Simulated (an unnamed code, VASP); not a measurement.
## Two plane-wave programs on AlAs

The input INCAR:

```
PREC     = Accurate       # precision mode
ENCUT    = 500            # plane-wave cutoff, eV
EDIFF    = 1E-6           # SCF threshold, eV
ISMEAR   = 0              # smearing method
SIGMA    = 0.1            # smearing width, eV
LREAL    = F              # projectors in reciprocal space
LASPH    = T              # aspherical terms in the spheres
NELM     = 120            # most SCF steps
ALGO     = Normal         # electronic algorithm
ISIF     = 2              # what is computed and relaxed
LWAVE    = F              # write WAVECAR
LCHARG   = F              # write CHGCAR
GGA      = CA             # functional
NBANDS   = 11             # bands
GGA_COMPAT= F
```

KPOINTS

```
Automatic mesh
0
Gamma
  6 6 6
```

File POSCAR:

```
AlAs
1.0
    0.0000000000      2.8400000000      2.8400000000
    2.8400000000      0.0000000000      2.8400000000
    2.8400000000      2.8400000000      0.0000000000
Al As
1 1
Direct
    0.0000000000      0.0000000000      0.0000000000
    0.2500000000      0.2500000000      0.2500000000
```

Input for the unnamed code:

```yaml
crystal:
  lattice:
    - [0.0, 2.84, 2.84]
    - [2.84, 0.0, 2.84]
    - [2.84, 2.84, 0.0]
  atoms:
    - { symbol: Al, position: [0.0, 0.0, 0.0] }
    - { symbol: As, position: [0.25, 0.25, 0.25] }
basis:
  ecutwfc: 420
kpoints:
  mp_grid: { grid: [6, 6, 6] }
hamiltonian:
  xc: lda
  pseudopotentials: { kind: paw, paw: { folder: soft_1 } }
scf:
  occupations: { method: gaussian, width: 0.1 }
output:
  forces: true
  stress: true
  eigenvalues: true
```

Alike in both runs: task single point; functional LDA; k mesh 6 × 6 × 6; occupations gaussian, width 0.1 eV; no spin polarisation.

|  | VASP | unnamed code |
| --- | --- | --- |
| version | VASP 6.6.1 | unnamed code |
| potentials or method | VASP PAW LDA potentials, release 64 (Al, As), cutoff 500 eV | scalar-relativistic, plane waves, PAW |
| valence electrons in the cell | 8 | 18 |

|  | VASP | unnamed code | unnamed code less VASP |
| --- | --- | --- | --- |
| gap on the k mesh at the Fermi level (eV) | 1.35 | 1.36 | +0.013 |
| least direct gap on the mesh (eV) | 1.80 | 1.77 | -0.033 |
| pressure (GPa) | -1.6 | -1.9 | -0.32 |

LDA's correlation is that of Perdew and Zunger in VASP and of Perdew and Wang (1992) in the unnamed code. VASP's potentials hold 8 valence electrons a cell and the unnamed code's 18, so a difference there can come from the potentials and not from the codes.

Cost of the runs:

- unnamed code: 0.69 s of wall time on 2 threads of an AMD EPYC 7R13 (Zen 3), started by `dft run input.yaml --threads 2 --pin off --max-ram 32768MiB --backend cpu --events-out ev --progress --plain --runs-dir out`.

Each run was timed once on a shared host, so it is rough. A run may also have computed things that aren't shown. The unnamed code was a development build. These times show the scale of the cost.
